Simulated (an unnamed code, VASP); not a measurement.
**MgO: VASP beside the unnamed code**

```
Mg O
1.0
     4.21421    0.00000    0.00000
     0.00000   -4.21421    0.00000
     0.00000    0.00000   -4.21421
Mg O
4 4
Direct
  0.97483 0.97483 0.00000
  0.50000 0.50000 0.00000
  0.50000 0.00000 0.50000
  0.00000 0.50000 0.50000
  0.50000 0.00000 0.00000
  0.00000 0.50000 0.00000
  0.00000 0.00000 0.50000
  0.50000 0.50000 0.50000
```

Alike in both runs: task single point; functional PBEsol; k mesh 6 × 6 × 6; occupations gaussian, width 0.05 eV; no spin polarisation.

|  | VASP | unnamed code |
| --- | --- | --- |
| version | VASP 6.6.1 | unnamed code |
| potentials or method | VASP PAW PBE potentials, release 64 (Mg, O) | scalar-relativistic, plane waves, PAW |
| plane-wave cutoff (eV) | 520 | 420 |
| valence electrons in the cell | 32 | 64 |

```tsv
	VASP	unnamed code	unnamed code less VASP
gap on the k mesh at the Fermi level (eV)	4.62	4.62	-0.001
least direct gap on the mesh (eV)	4.62	4.62	-0.001
pressure (GPa)	0.2	0.6	+0.50
traceless stress, the component that is largest in VASP (GPa)	-0.62	-0.62	+0.009
rms of the force components (eV/Å)	0.346	0.342	-0.0038
```

VASP's potentials were made for PBE, not for PBEsol. Atom by atom the forces differ by 0.004 eV/Å (rms over components). VASP's potentials hold 32 valence electrons a cell and the unnamed code's 64, so a difference there can come from the potentials and not from the codes.

How long it took:

|  | VASP | unnamed code |
| --- | --- | --- |
| wall time | not given | 14 s |
| run on | 1 core | 1 thread |
| processor | Intel Xeon Platinum 8375C (Ice Lake) | Arm Neoverse V1 |
| launch command | `mpirun -np 1 vasp_std > vasp.out` | `dft run input.yaml --threads 1 --pin off --max-ram 2560MiB --backend cpu --events-out ev --progress --plain --runs-dir out` |

Each run was timed once on a shared host, so it is rough. A run may also have computed things that aren't shown. The unnamed code was a development build. These times show the scale of the cost.
